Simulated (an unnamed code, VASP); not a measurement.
Two plane-wave programs on C

```
C
1.0
     2.40749    0.00000    0.00000
    -1.20374    2.08495    0.00000
     0.00000    0.00000   31.18406
C
12
Cartesian
  1.2037 0.6950 30.5786
  1.2037 0.6950 15.0701
  1.2037 0.6950 23.3279
  1.2037 0.6950 7.8194
  0.0000 0.0000 19.1990
  0.0000 1.3900 7.7359
  0.0000 0.0000 3.6070
  1.2037 0.6950 19.1990
  0.0000 1.3900 23.4114
  0.0000 1.3900 3.6070
  0.0000 1.3900 14.9866
  0.0000 1.3900 30.6621
```

Alike in both runs: task single point; functional PBE; k mesh 18 × 18 × 2; occupations gaussian, width 0.15 eV; no spin polarisation.

```csv
,VASP,unnamed code
version,VASP 6.6.1,unnamed code
potentials or method,"VASP PAW PBE potentials, release 64 (C)","scalar-relativistic, plane waves, PAW"
plane-wave cutoff (eV),600,520
valence electrons in the cell,48,48
```

```tsv
	VASP	unnamed code	unnamed code less VASP
gap on the k mesh at the Fermi level (eV)	none	none	-
rms of the force components (eV/Å)	0.649	0.651	+0.0019
```

Atom by atom the forces differ by 0.002 eV/Å (rms over components). A gap of «none» marks a metal or a gap that the smearing closes. The unnamed code's warnings: xc potential rough in thin density.

How long it took:

|  | VASP | unnamed code |
| --- | --- | --- |
| wall time | not given | 11 s |
| run on | 1 core | 4 threads |
| processor | virtual AMD Turin | Arm Neoverse V2 |
| launch command | `mpirun -np 1 vasp_std > vasp.out` | `dft run input.yaml --threads 4 --pin off --max-ram 8192MiB --backend cpu --events-out ev --progress --plain --runs-dir out` |

Each run was timed once on a host shared with other jobs, which can slow it. A time includes anything else that the run computed. The unnamed code was a development build. These times show the scale of the cost.
